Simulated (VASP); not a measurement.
# Ti (P6/mmm) in VASP: notebook, part 2 of 2

VASP 6.6.1.

### Step 4. Single point, PBEsol (strain +0.025 along x and y, -0.050 along z)

File INCAR:

```
PREC = Accurate
ENCUT = 520
EDIFF = 1E-6
ISMEAR = 0
SIGMA = 0.15
LREAL = False
LASPH = True
NELM = 80
ALGO = Fast
ISIF = 2
LWAVE = False
LCHARG = True
GGA = PS
LELF = True
LVHAR = True
NBANDS = 25
```

File KPOINTS:

```
Automatic mesh
0
Gamma
  12 12 18
```

File POSCAR:

```
Ti
1.0
    4.6281723153      0.0000000000      0.0000000000
   -2.3140861576      4.0081147981      0.0000000000
    0.0000000000      0.0000000000      2.6588539717
Ti
3
Direct
    0.0000000000      0.0000000000      0.0000000000
    0.3333333333      0.6666666667      0.5000000000
    0.6666666667      0.3333333333      0.5000000000
```

Potentials or basis: VASP PAW PBE potentials, release 64 (Ti_sv).

Run with:

```bash
$ cat potpaw_PBE.64/Ti_sv/POTCAR > POTCAR
$ mpirun -np 1 vasp_std > vasp.out
```

OUTCAR:

```text
PREC = Accurate
   ENCUT = 520
   EDIFF = 1E-6
   ISMEAR = 0
   LREAL = False
   LASPH = True
   NELM = 80
   ISIF = 2
   GGA = PS

 ion  position               nearest neighbor table
   1  0.000  0.000  0.000-
   2  0.333  0.667  0.500-   3 2.67   3 2.67   3 2.67
   3  0.667  0.333  0.500-   2 2.67   2 2.67   2 2.67

  LATTYP: Found a hexagonal cell.
 ALAT       =     4.6281723153
 C/A-ratio  =     0.5744932968

  Lattice vectors:

 A1 = (   4.6281723153,   0.0000000000,   0.0000000000)
 A2 = (  -2.3140861576,   4.0081147981,   0.0000000000)
 A3 = (   0.0000000000,   0.0000000000,   2.6588539717)

Analysis of symmetry for initial positions (statically):
=====================================================================
 Subroutine PRICEL returns:
 Original cell was already a primitive cell.

 Routine SETGRP: Setting up the symmetry group for a
 hexagonal supercell.

 Subroutine GETGRP returns: Found 24 space group operations
 (whereof 24 operations were pure point group operations)
 out of a pool of 24 trial point group operations.

The static configuration has the point symmetry D_6h.

Analysis of symmetry for dynamics (positions and initial velocities):
=====================================================================
 Subroutine PRICEL returns:
 Original cell was already a primitive cell.

 Routine SETGRP: Setting up the symmetry group for a
 hexagonal supercell.

 Subroutine GETGRP returns: Found 24 space group operations
 (whereof 24 operations were pure point group operations)
 out of a pool of 24 trial point group operations.

The dynamic configuration has the point symmetry D_6h.

 Subroutine INISYM returns: Found 24 space group operations
 (whereof 24 operations are pure point group operations),
 and found     1 'primitive' translations

[... 113 lines left out ...]
   IALGO  =     68    algorithm
   IMIX   =      4    mixing-type and parameters
     AMIX     =   0.40;   BMIX     =  1.00
     AMIX_MAG =   1.60;   BMIX_MAG =  1.00
  volume/ion in A,a.u.               =      16.44       110.95
  Fermi-wavevector in a.u.,A,eV,Ry     =   1.473989  2.785436 29.560615  2.172644
  Thomas-Fermi vector in A             =   2.588815
   LORBIT       =      0    0 simple, 1 ext, 2 COOP (PROOUT), +10 PAW based schemes
   GGA     = PS    functional components
   LHFCALC =     F    Hartree Fock is set to
   AEXX    =    0.0000 exact exchange contribution
   IVDW    =     0    specifies the selected vdW correction
   LEPSILON=     F    determine dielectric tensor
   LRPA    =     F    only Hartree local field effects (RPA)
 non-spin polarized calculation
 RMM-DIIS sequential band-by-band and
 Gauss-broadening in eV      SIGMA  =   0.15
  energy-cutoff  :      520.00
  volume of cell :       49.32
 maximum number of plane-waves:      1350
 NGX is ok and might be reduce to    36

 number of electron      35.9999988 magnetization

 Free energy of the ion-electron system (eV)
  ---------------------------------------------------
  ext. energy  EPLUGINS =         0.00000000
  ---------------------------------------------------
  free energy    TOTEN  =       -24.95589262 eV

  energy without entropy =      -24.91773497  energy(sigma->0) =      -24.93681379

 E-fermi :   8.5663     XC(G=0): -11.8992

 val. band max:        8.5653941086   @ k =   0.0833   0.0833   0.0000
 cond. band min:       8.5697520599   @ k =   0.5000   0.0000   0.0556
 fundamental gap:      0.0043579512
 Fermi energy:         8.5662510916

 k-point     1 :       0.0000    0.0000    0.0000
  band No.  band energies     occupation
      1     -47.8596      2.00000
      2     -47.6428      2.00000
      3     -47.5013      2.00000
      4     -24.2843      2.00000
      5     -24.2843      2.00000
      6     -24.1974      2.00000
[... 661 lines left out ...]
     24      10.7922      0.00000
     25      11.7640      0.00000

 [... further k-points ...]

------------------------ aborting loop because EDIFF is reached ----------------------------------------

  FORCE on cell =-STRESS in cart. coord.  units (eV):
  Direction    XX          YY          ZZ          XY          YZ          ZX
  --------------------------------------------------------------------------------------
  -------------------------------------------------------------------------------------
  Total       -1.3188691     -1.3188691      3.1106572     -0.0000000     -0.0000000      0.0000000
  in kB      -42.8418408    -42.8418408    101.0458729     -0.0000000     -0.0000000      0.0000000
  external PRESSURE =       5.1207304 kB  Pullay stress =       0.0000000 kB

 VOLUME and BASIS-vectors are now :
 -----------------------------------------------------------------------------
  energy-cutoff  :      520.00
  volume of cell :       49.32
      direct lattice vectors                 reciprocal lattice vectors
     4.628172315  0.000000000  0.000000000     0.216068014  0.124746926  0.000000000
    -2.314086158  4.008114798  0.000000000     0.000000000  0.249493852  0.000000000
     0.000000000  0.000000000  2.658853972     0.000000000  0.000000000  0.376101888

 POSITION                                       TOTAL-FORCE (eV/Angst)
 -----------------------------------------------------------------------------------
      0.00000      0.00000      0.00000        -0.000000      0.000000      0.000000
     -0.00000      2.67208      1.32943        -0.000000      0.000000      0.000000
      2.31409      1.33604      1.32943         0.000000     -0.000000      0.000000
 -----------------------------------------------------------------------------------
    total drift:                                0.000000      0.000000     -0.000000

  FREE ENERGIE OF THE ION-ELECTRON SYSTEM (eV)
  ---------------------------------------------------
  free  energy   TOTEN  =       -24.9558926218 eV

  energy  without entropy=      -24.9177349682  energy(sigma->0) =      -24.93681379
```

stdout:

```text
POSCAR found type information on POSCAR Ti
 POSCAR found :  1 types and       3 ions
 scaLAPACK will be used
 -----------------------------------------------------------------------------
|                                                                             |
|                                                                             |
|     You enforced a specific xc type in the INCAR file but a different       |
[... 30 lines left out ...]
WARNING in EDDRMM: call to ZHEGV failed, returncode =   8  4     14
WARNING in EDDRMM: call to ZHEGV failed, returncode =   8  4     23
WARNING in EDDRMM: call to ZHEGV failed, returncode =   8  4      5
WARNING in EDDRMM: call to ZHEGV failed, returncode =   8  4      4
WARNING in EDDRMM: call to ZHEGV failed, returncode =   6  3     15
WARNING in EDDRMM: call to ZHEGV failed, returncode =   8  4      8
WARNING in EDDRMM: call to ZHEGV failed, returncode =   8  4      4
```

Wall time 10 min (1 thread of Intel Xeon Platinum 8488C (Sapphire Rapids), shared host); peak memory 0.29 GiB.

Results:

```yaml
Free_energy: -24.9559 eV
Pressure: 0.5 GPa
Band_gap_on_the_k_mesh: zero (bands 18 and 19 overlap by 0.40 eV)
```

Caveat: the cell differs from its parent crystal (strain +0.025 along x and y, -0.050 along z); the stress differs along the axes, from -4 to 10 GPa; the PAW data sets were made with another functional, which shifts forces and pressure a little.

### Step 5. Summary

```csv
cell,gap on the mesh (eV),pressure (GPa)
"a = 4.402, b = 4.402, c = 2.869 Å, angles 90.0, 90.0, 120.0°, 3 atoms",none,2.7
"a = 4.402, b = 4.402, c = 2.939 Å, angles 90.0, 90.0, 120.0°, 3 atoms",none,-0.2
"a = 4.628, b = 4.628, c = 2.659 Å, angles 90.0, 90.0, 120.0°, 3 atoms",none,0.5
```

Alike in all rows: task single point; level PBEsol; potentials or basis VASP PAW PBE potentials, release 64 (Ti_sv); no spin polarisation; k mesh 12 × 12 × 18; cutoff (eV) 520; smearing gaussian 0.15 eV.

Caveats: the PAW data sets were made with another functional, which shifts forces and pressure a little; the stress differs along the axes, from -4 to 6 GPa (at least some runs); the stress differs along the axes, from -9 to 4 GPa (at least some runs); the stress differs along the axes, from -4 to 10 GPa (at least some runs).

Total energies depend on the potentials used, so only differences within one code and one set of settings carry meaning.
